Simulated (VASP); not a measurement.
Runs of VASP 6.6.1 on CuO. The structure is that of space group R3m (No. 160), or close to it. The cells are those of the table. 

```csv
level,potentials or basis,cell,cutoff (eV),gap on the mesh (eV),pressure (GPa),largest force (eV/Å)
BLYP,"VASP PAW PBE potentials, release 64 (Cu, O)","a = 2.932 Å, angles 60.0°, 2 atoms",520,none,(a),1.63
BLYP,"VASP PAW PBE potentials, release 64 (Cu_sv_GW, O)","a = 3.033 Å, angles 60.0°, 2 atoms",820,none,17.1,0.80
PBE,"VASP PAW PBE potentials, release 64 (Cu, O)","a = 2.932 Å, angles 60.0°, 2 atoms",520,none,35.9,1.53
RPBE,"VASP PAW PBE potentials, release 64 (Cu_sv_GW, O)","a = 3.052 Å, angles 60.0°, 2 atoms",820,none,(b),0.64
RPBE,"VASP PAW PBE potentials, release 64 (Cu_sv_GW, O)","a = 3.033 Å, angles 60.0°, 2 atoms",820,none,14.7,0.77
PBEsol,"VASP PAW PBE potentials, release 64 (Cu, O)","a = 2.993 Å, angles 60.0°, 2 atoms",520,none,9.8,0.86
BLYP,"VASP PAW PBE potentials, release 64 (Cu, O)","a = 2.953 Å, angles 60.0°, 2 atoms",520,none,38.5,1.44
BLYP,"VASP PAW PBE potentials, release 64 (Cu_sv_GW, O)","a = 3.013 Å, angles 60.0°, 2 atoms",820,none,21.4,0.93
```

Alike in all rows: task single point; no spin polarisation; k mesh 11 × 11 × 11; smearing fermi-dirac 0.05 eV.

Q: Fill in the values left out.

A: (a) 45.1; (b) 11.0.

Caveats: an odd number of electrons without spin polarisation forces a metal; a magnetic or distorted state may lie lower; semilocal functionals often make such compounds metallic where correlation or magnetic order opens a gap, which also shifts bond lengths; the PAW data sets were made with another functional, which shifts forces and pressure a little (at least some runs); the cell stands under pressure (at least some runs); the stress differs along the axes, from 42 to 47 GPa (at least some runs).

A gap of «none» marks levels without a gap at the run's occupations.

The runs don't all hold the same shells in valence.

Wall time of the runs with 2 atoms in the input: PBE single point, 1.8 min; PBEsol single point, 2 min; BLYP single point (4 runs), 2 to 8.9 min each; RPBE single point (2 runs), 10 to 11 min each. They ran on one MPI rank of Intel Xeon Platinum 8259CL (Skylake/Cascade Lake) or Intel Xeon Platinum 8375C (Ice Lake). Launch command: `mpirun -np 1 vasp_std > vasp.out`. Each time covers all that its run computed. The hosts were shared, so the times are rough.
